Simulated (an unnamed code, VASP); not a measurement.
# Zn2InO: VASP beside the unnamed code

```
Zn In O
1.0
     3.83234    0.00000    0.00000
    -1.91617    3.31891    0.00000
     0.00000    0.00000    4.85276
Zn In O
2 1 1
Cartesian
  0.0000 0.0000 1.2141
  0.0000 0.0000 3.6387
  1.9162 1.1063 2.4264
  0.0000 2.2126 0.0000
```

Change from the starting cell: species swapped into the BiPt2Pb type (P-6m2, No. 187).

Alike in both runs: task relaxation of cell and atoms; functional PBE; k mesh 6 × 6 × 4; occupations gaussian, width 0.1 eV; no spin polarisation.

|  | VASP | unnamed code |
| --- | --- | --- |
| version | VASP 6.6.1 | unnamed code |
| potentials or method | VASP PAW PBE potentials, release 64 (Zn, In_d, O) | scalar-relativistic, plane waves, PAW |
| plane-wave cutoff (eV) | 600 | 420 |
| valence electrons in the cell | 43 | 43 |

|  | VASP | unnamed code | unnamed code less VASP |
| --- | --- | --- | --- |
| gap on the k mesh at the Fermi level, each at its own relaxed structure (eV) | none | none | - |
| relaxed volume (Å³/atom) | 15.29 | 15.53 | +0.248 |
| relaxed length of the cell vector where the two differ most in proportion (Å) | 6.979 | 7.150 | +0.1711 |

A gap of «none» marks a metal or a gap that the smearing closes.

Run times:

|  | VASP | unnamed code |
| --- | --- | --- |
| wall time | not given | 41 s |
| run on | 1 core | 1 thread |
| processor | Intel Xeon 6975P-C (Granite Rapids) | Intel Xeon 6975P-C (Granite Rapids) |
| launch command | `mpirun -np 1 vasp_std > vasp.out` | `dft run input.yaml --threads 1 --pin off --max-ram 2560MiB --backend cpu --events-out ev --progress --plain --runs-dir out` |

Each run was timed once on a shared host, so it is rough. The unnamed code's time covers its whole relaxation, of 20 steps. The unnamed code was a development build.
